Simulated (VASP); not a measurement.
# ZnSe (F-43m) in VASP: a series of runs

The runs below take ZnSe through single point, with PBE.

All numbers are computed with VASP 6.6.1; they aren't measurements. Logs are shortened: lines on timing, memory, paths and dates and some standing lists are left out, and cuts for length are marked.

## 1. The cell of the first run

Symmetry: F-43m, No. 216, cubic system. Conventional cell: a = 5.733 Å, b = 5.733 Å, c = 5.733 Å, α = 90.00°, β = 90.00°, γ = 90.00°. Within 3.3 Å of Zn (site symmetry -43m) lie 4 Se at 2.48 Å. Se (site symmetry -43m) has 4 Zn at 2.48 Å within 3.3 Å.

## 2. Single point, PBE

The input, INCAR:

```
PREC = Accurate
ENCUT = 500
EDIFF = 1E-6
ISMEAR = 0
SIGMA = 0.02
LREAL = F
LASPH = T
NELM = 120
ALGO = Normal
ISIF = 2
LWAVE = F
LCHARG = T
GGA = PE
LELF = T
LVHAR = T
NBANDS = 16
GGA_COMPAT = F
```

The input, KPOINTS:

```
Automatic mesh
0
Gamma
  8 8 8
```

The input, POSCAR:

```
ZnSe
1.0
    0.0000000000      2.8664717068      2.8664717068
    2.8664717068      0.0000000000      2.8664717068
    2.8664717068      2.8664717068      0.0000000000
Zn Se
1 1
Direct
    0.0000000000      0.0000000000      0.0000000000
    0.2500000000      0.2500000000      0.2500000000
```

Potentials or basis: VASP PAW PBE potentials, release 64 (Zn, Se).

Run with:

```sh
> cat potpaw_PBE.64/Zn/POTCAR potpaw_PBE.64/Se/POTCAR > POTCAR
> mpirun -np 1 vasp_std > vasp.out
```

OUTCAR:

```text
PREC = Accurate
   ENCUT = 500
   EDIFF = 1E-6
   ISMEAR = 0
   LREAL = F
   LASPH = T
   NELM = 120
   ISIF = 2
   GGA = PE

 ion  position               nearest neighbor table
   1  0.000  0.000  0.000-   2 2.48   2 2.48   2 2.48   2 2.48
   2  0.250  0.250  0.250-   1 2.48   1 2.48   1 2.48   1 2.48

  LATTYP: Found a face centered cubic cell.
 ALAT       =     5.7329434136

  Lattice vectors:

 A1 = (   0.0000000000,   2.8664717068,   2.8664717068)
 A2 = (   2.8664717068,   0.0000000000,   2.8664717068)
 A3 = (   2.8664717068,   2.8664717068,   0.0000000000)

Analysis of symmetry for initial positions (statically):
=====================================================================
 Subroutine PRICEL returns:
 Original cell was already a primitive cell.

 Routine SETGRP: Setting up the symmetry group for a
 face centered cubic supercell.

 Subroutine GETGRP returns: Found 24 space group operations
 (whereof 24 operations were pure point group operations)
 out of a pool of 48 trial point group operations.

The static configuration has the point symmetry T_d .

Analysis of symmetry for dynamics (positions and initial velocities):
=====================================================================
 Subroutine PRICEL returns:
 Original cell was already a primitive cell.

 Routine SETGRP: Setting up the symmetry group for a
 face centered cubic supercell.

 Subroutine GETGRP returns: Found 24 space group operations
 (whereof 24 operations were pure point group operations)
 out of a pool of 48 trial point group operations.

The dynamic configuration has the point symmetry T_d .

 Subroutine INISYM returns: Found 24 space group operations
 (whereof 24 operations are pure point group operations),
 and found     1 'primitive' translations

----------------------------------------------------------------------------------------

                                     Primitive cell

  volume of cell :      47.1056

  direct lattice vectors                    reciprocal lattice vectors
     0.000000000  2.866471707  2.866471707    -0.174430468  0.174430468  0.174430468
     2.866471707  0.000000000  2.866471707     0.174430468 -0.174430468  0.174430468
     2.866471707  2.866471707  0.000000000     0.174430468  0.174430468 -0.174430468

  length of vectors
     4.053803164  4.053803164  4.053803164     0.302122432  0.302122432  0.302122432

  position of ions in fractional coordinates (direct lattice)
     0.000000000  0.000000000  0.000000000
     0.250000000  0.250000000  0.250000000

  ion indices of the primitive-cell ions
   primitive index   ion index
                 1           1
                 2           2

----------------------------------------------------------------------------------------

 KPOINTS: Automatic mesh

Automatic generation of k-mesh.
 Grid dimensions read from file:
 generate k-points for:    8    8    8

 Generating k-lattice:

  Cartesian coordinates                     Fractional coordinates (reciprocal lattice)
    -0.021803808  0.021803808  0.021803808     0.125000000  0.000000000  0.000000000
     0.021803808 -0.021803808  0.021803808     0.000000000  0.125000000  0.000000000
     0.021803808  0.021803808 -0.021803808     0.000000000  0.000000000  0.125000000

  Length of vectors
     0.037765304  0.037765304  0.037765304

  Shift w.r.t. Gamma in fractional coordinates (k-lattice)
     0.000000000  0.000000000  0.000000000

 Subroutine IBZKPT returns following result:
 ===========================================

 Found     29 irreducible k-points:

 Following reciprocal coordinates:
            Coordinates               Weight
  0.000000  0.000000  0.000000      1.000000
  0.125000  0.000000  0.000000      8.000000
  0.250000  0.000000  0.000000      8.000000
  0.375000  0.000000  0.000000      8.000000
  0.500000  0.000000  0.000000      4.000000
  0.125000  0.125000  0.000000      6.000000
[... 16 lines left out ...]
  0.500000  0.250000  0.125000     48.000000
 -0.375000  0.250000  0.125000     24.000000
 [... further k-points ...]
   k-points           NKPTS =     29   k-points in BZ     NKDIM =     29   number of bands    NBANDS=     16
   number of dos      NEDOS =    301   number of ions     NIONS =      2
   total plane-waves  NPLWV =  27000
   dimension x,y,z NGX =    30 NGY =   30 NGZ =   30
   dimension x,y,z NGXF=    60 NGYF=   60 NGZF=   60
   ions per type =               1   1
   NGX,Y,Z   is equivalent  to a cutoff of  12.30, 12.30, 12.30 a.u.
   NGXF,Y,Z  is equivalent  to a cutoff of  24.61, 24.61, 24.61 a.u.
 SYSTEM =  unknown system
   PREC   = accura    normal or accurate (medium, high low for compatibility)
   ISTART =      0    job   : 0-new  1-cont  2-samecut
   ICHARG =      2    charge: 1-file 2-atom 10-const
   ISPIN  =      1    spin polarized calculation?
   LNONCOLLINEAR =      F non collinear calculations
   LSORBIT =      F    spin-orbit coupling
   LASPH  =      T    aspherical Exc in radial PAW
   ENCUT  =  500.0 eV  36.75 Ry    6.06 a.u.   7.39  7.39  7.39*2*pi/ulx,y,z
   NELM   =    120;   NELMIN=  2; NELMDL= -5     # of ELM steps
   EDIFF  = 0.1E-05   stopping-criterion for ELM
   LREAL  =      F    real-space projection
   EDIFFG = 0.1E-04   stopping-criterion for IOM
   NSW    =      0    number of steps for IOM
   IBRION =     -1    ionic relax: 0-MD 1-quasi-New 2-CG
   NFREE  =      0    steps in history (QN), initial steepest desc. (CG)
   ISIF   =      2    stress and relaxation
   ISYM   =      2    0-nonsym 1-usesym 2-fastsym
   POTIM  = 0.5000    time-step for ionic-motion
   TEBEG  =    0.0;   TEEND  =   0.0 temperature during run
   PSTRESS=    0.0 pullay stress
   NELECT =      18.0000    total number of electrons
   NUPDOWN=      -1.0000    fix difference up-down
   EMIN   =  10.00;   EMAX   =-10.00  energy-range for DOS
   EFERMI =   0.00;   METHOD = LEGACY
   ISMEAR =     0;   SIGMA  =   0.02  broadening in eV -4-tet -1-fermi 0-gaus
   EFERMI_NEDOS =   21; number of points for ismear=-14 and -15
   IALGO  =     38    algorithm
   IMIX   =      4    mixing-type and parameters
     AMIX     =   0.40;   BMIX     =  1.00
     AMIX_MAG =   1.60;   BMIX_MAG =  1.00
  volume/ion in A,a.u.               =      23.55       158.94
  Fermi-wavevector in a.u.,A,eV,Ry     =   1.187977  2.244951 19.201755  1.411289
  Thomas-Fermi vector in A             =   2.324117
   LORBIT       =      0    0 simple, 1 ext, 2 COOP (PROOUT), +10 PAW based schemes
   GGA     = PE    functional components
   LHFCALC =     F    Hartree Fock is set to
   AEXX    =    0.0000 exact exchange contribution
   IVDW    =     0    specifies the selected vdW correction
   LEPSILON=     F    determine dielectric tensor
   LRPA    =     F    only Hartree local field effects (RPA)
 non-spin polarized calculation
 Gauss-broadening in eV      SIGMA  =   0.02
  energy-cutoff  :      500.00
  volume of cell :       47.11
 maximum number of plane-waves:      1243
 NGX is ok and might be reduce to    30

 number of electron      18.0000017 magnetization

 Free energy of the ion-electron system (eV)
  ---------------------------------------------------
  ext. energy  EPLUGINS =         0.00000000
  ---------------------------------------------------
  free energy    TOTEN  =        -6.03233368 eV

  energy without entropy =       -6.03233368  energy(sigma->0) =       -6.03233368

 E-fermi :   1.4100     XC(G=0):  -9.1655

 val. band max:        1.3243255823   @ k =   0.0000   0.0000   0.0000
 cond. band min:       2.4776092910   @ k =   0.0000   0.0000   0.0000
 fundamental gap:      1.1532837086
 Fermi energy:         1.4099834143

 k-point     1 :       0.0000    0.0000    0.0000
  band No.  band energies     occupation
      1     -11.7202      2.00000
      2      -5.1026      2.00000
      3      -5.1026      2.00000
      4      -5.1026      2.00000
      5      -4.7633      2.00000
      6      -4.7633      2.00000
[... 8 lines left out ...]
     15      12.7125      0.00000
     16      12.7125      0.00000

 k-point     2 :       0.1250    0.0000    0.0000
  band No.  band energies     occupation
      1     -11.6261      2.00000
      2      -5.0937      2.00000
      3      -5.0880      2.00000
      4      -5.0880      2.00000
      5      -4.7645      2.00000
      6      -4.7645      2.00000
[... 8 lines left out ...]
     15      11.9588      0.00000
     16      11.9789      0.00000

 k-point     3 :       0.2500    0.0000    0.0000
  band No.  band energies     occupation
      1     -11.3827      2.00000
      2      -5.0558      2.00000
      3      -5.0558      2.00000
      4      -5.0355      2.00000
      5      -4.7631      2.00000
      6      -4.7631      2.00000
[... 8 lines left out ...]
     15      11.7229      0.00000
     16      11.9809      0.00000

 k-point     4 :       0.3750    0.0000    0.0000
  band No.  band energies     occupation
      1     -11.1112      2.00000
      2      -5.0299      2.00000
      3      -5.0299      2.00000
      4      -4.8489      2.00000
      5      -4.7534      2.00000
      6      -4.7534      2.00000
[... 8 lines left out ...]
     15      12.7906      0.00000
     16      12.7906      0.00000
[... 324 lines left out ...]
 k-point    22 :       0.3750    0.2500    0.1250
  band No.  band energies     occupation
      1     -11.1929      2.00000
      2      -5.0550      2.00000
      3      -5.0075      2.00000
      4      -4.9782      2.00000
      5      -4.7754      2.00000
      6      -4.7406      2.00000
[... 8 lines left out ...]
     15      13.4692      0.00000
     16      14.5832      0.00000

 k-point    23 :       0.5000    0.2500    0.1250
  band No.  band energies     occupation
      1     -10.9668      2.00000
      2      -5.0113      2.00000
      3      -4.9849      2.00000
      4      -4.8562      2.00000
      5      -4.7514      2.00000
      6      -4.6997      2.00000
[... 8 lines left out ...]
     15      13.7610      0.00000
     16      14.8811      0.00000

 k-point    24 :      -0.3750    0.2500    0.1250
  band No.  band energies     occupation
      1     -10.8667      2.00000
      2      -5.0043      2.00000
      3      -4.9723      2.00000
      4      -4.7902      2.00000
      5      -4.7563      2.00000
      6      -4.5698      2.00000
[... 8 lines left out ...]
     15      13.9454      0.00000
     16      14.7361      0.00000

 [... further k-points ...]

------------------------ aborting loop because EDIFF is reached ----------------------------------------

  FORCE on cell =-STRESS in cart. coord.  units (eV):
  Direction    XX          YY          ZZ          XY          YZ          ZX
  --------------------------------------------------------------------------------------
  -------------------------------------------------------------------------------------
  Total        0.0593393      0.0593393      0.0593393      0.0000000      0.0000000      0.0000000
  in kB        2.0182732      2.0182732      2.0182732      0.0000000      0.0000000      0.0000000
  external PRESSURE =       2.0182732 kB  Pullay stress =       0.0000000 kB

 VOLUME and BASIS-vectors are now :
 -----------------------------------------------------------------------------
  energy-cutoff  :      500.00
  volume of cell :       47.11
      direct lattice vectors                 reciprocal lattice vectors
     0.000000000  2.866471707  2.866471707    -0.174430468  0.174430468  0.174430468
     2.866471707  0.000000000  2.866471707     0.174430468 -0.174430468  0.174430468
     2.866471707  2.866471707  0.000000000     0.174430468  0.174430468 -0.174430468

 POSITION                                       TOTAL-FORCE (eV/Angst)
 -----------------------------------------------------------------------------------
      0.00000      0.00000      0.00000         0.000000      0.000000      0.000000
      1.43324      1.43324      1.43324        -0.000000     -0.000000     -0.000000
 -----------------------------------------------------------------------------------
    total drift:                               -0.000000     -0.000000     -0.000001

  FREE ENERGIE OF THE ION-ELECTRON SYSTEM (eV)
  ---------------------------------------------------
  free  energy   TOTEN  =        -6.0323336777 eV

  energy  without entropy=       -6.0323336777  energy(sigma->0) =       -6.03233368
```

Wall time 26 s (1 thread of Intel Xeon (Emerald Rapids), shared host); peak memory 0.18 GiB.

Results:

| Quantity | Value |
| --- | --- |
| Free energy | -6.0323 eV |
| Pressure | 0.2 GPa |
| Band gap on the k mesh | 1.15 eV |

## 3. Single point, PBE

This run uses another cell than the first one, of 22.55 Å³/atom.

The input, INCAR:

```
PREC = Accurate
ENCUT = 500
EDIFF = 1E-6
ISMEAR = 0
SIGMA = 0.1
LREAL = False
LASPH = True
NELM = 120
ALGO = Normal
ISIF = 2
LWAVE = False
LCHARG = False
GGA = PE
NBANDS = 16
GGA_COMPAT = False
```

The input, KPOINTS:

```
Automatic mesh
0
Gamma
  6 6 6
```

The input, POSCAR:

```
ZnSe
1.0
    0.0000000000      2.8250000000      2.8250000000
    2.8250000000      0.0000000000      2.8250000000
    2.8250000000      2.8250000000      0.0000000000
Zn Se
1 1
Direct
    0.0000000000      0.0000000000      0.0000000000
    0.2500000000      0.2500000000      0.2500000000
```

Potentials or basis: VASP PAW PBE potentials, release 64 (Zn, Se).

Run with:

```sh
> cat potpaw_PBE.64/Zn/POTCAR potpaw_PBE.64/Se/POTCAR > POTCAR
> mpirun -np 1 vasp_std > vasp.out
```

OUTCAR:

```text
PREC = Accurate
   ENCUT = 500
   EDIFF = 1E-6
   ISMEAR = 0
   LREAL = False
   LASPH = True
   NELM = 120
   ISIF = 2
   GGA = PE

 ion  position               nearest neighbor table
   1  0.000  0.000  0.000-   2 2.45   2 2.45   2 2.45   2 2.45
   2  0.250  0.250  0.250-   1 2.45   1 2.45   1 2.45   1 2.45

  LATTYP: Found a face centered cubic cell.
 ALAT       =     5.6500000000

  Lattice vectors:

 A1 = (   0.0000000000,   2.8250000000,   2.8250000000)
[... 479 lines left out ...]

------------------------ aborting loop because EDIFF is reached ----------------------------------------

  FORCE on cell =-STRESS in cart. coord.  units (eV):
  Direction    XX          YY          ZZ          XY          YZ          ZX
  --------------------------------------------------------------------------------------
  -------------------------------------------------------------------------------------
  Total        0.8450989      0.8450989      0.8450989      0.0000000      0.0000000      0.0000000
  in kB       30.0284389     30.0284389     30.0284389      0.0000000      0.0000000      0.0000000
  external PRESSURE =      30.0284389 kB  Pullay stress =       0.0000000 kB

 VOLUME and BASIS-vectors are now :
 -----------------------------------------------------------------------------
  energy-cutoff  :      500.00
  volume of cell :       45.09
      direct lattice vectors                 reciprocal lattice vectors
     0.000000000  2.825000000  2.825000000    -0.176991150  0.176991150  0.176991150
     2.825000000  0.000000000  2.825000000     0.176991150 -0.176991150  0.176991150
     2.825000000  2.825000000  0.000000000     0.176991150  0.176991150 -0.176991150

 POSITION                                       TOTAL-FORCE (eV/Angst)
 -----------------------------------------------------------------------------------
      0.00000      0.00000      0.00000         0.000000      0.000000      0.000000
      1.41250      1.41250      1.41250        -0.000000     -0.000000     -0.000000
 -----------------------------------------------------------------------------------
    total drift:                               -0.000000     -0.000000     -0.000000

  FREE ENERGIE OF THE ION-ELECTRON SYSTEM (eV)
  ---------------------------------------------------
  free  energy   TOTEN  =        -6.0077250193 eV

  energy  without entropy=       -6.0077250193  energy(sigma->0) =       -6.00772502
```

Wall time 10 s (1 thread of Intel Xeon 8481C, shared host); peak memory 0.17 GiB.

Results:

```
Free energy            : -6.0077 eV
Pressure               : 3.0 GPa
Band gap on the k mesh : 1.33 eV
```

Caveat: the cell stands under pressure.
